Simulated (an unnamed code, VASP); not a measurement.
**SrFe3: VASP beside the unnamed code**

```xyz
4
Lattice="4.0011 0.0600 0.0000 0.0600 4.0011 0.0000 0.0000 0.0000 4.0011" Properties=species:S:1:pos:R:3 pbc="T T T"
Sr    0.0000    0.0000    0.0000
Fe    0.0300    2.0005    2.0005
Fe    2.0305    2.0305    0.0000
Fe    2.0005    0.0300    2.0005
```

Change from the starting cell: strain e6 = +0.03, atoms carried along.

Alike in both runs: task single point; functional PBEsol; k mesh 8 × 8 × 8; occupations gaussian, width 0.05 eV; collinear spin.

|  | VASP | unnamed code |
| --- | --- | --- |
| version | VASP 6.6.1 | unnamed code |
| potentials or method | VASP PAW PBE potentials, release 64 (Sr_sv, Fe) | scalar-relativistic, plane waves, PAW |
| plane-wave cutoff (eV) | 520 | 420 |
| valence electrons in the cell | 34 | 58 |

```tsv
	VASP	unnamed code	unnamed code less VASP
gap on the k mesh at the Fermi level (eV)	none	none	-
pressure (GPa)	0.4	0.0	-0.38
traceless stress, the component that is largest in VASP (GPa)	-0.96	-0.99	-0.025
net moment per atom (μB)	1.86	1.88	+0.014
size of the moment on the site where the two differ most (μB)	2.53	2.57	+0.044
```

VASP's potentials were made for PBE, not for PBEsol. Site moments also hang on the region over which each program counts them. A gap of «none» marks a metal or a gap that the smearing closes. VASP's potentials hold 34 valence electrons a cell and the unnamed code's 58, so a difference there can come from the potentials and not from the codes.

How long it took:

- unnamed code: 30 s of wall time on 4 threads (processor not recorded), started by `dft run input.yaml --threads 4 --pin off --max-ram 4096MiB --backend cpu --events-out ev --progress --plain --runs-dir out`.

Each time is that of a single run on a shared host, so it is rough. A run may also have computed things that aren't shown. The unnamed code was a development build.
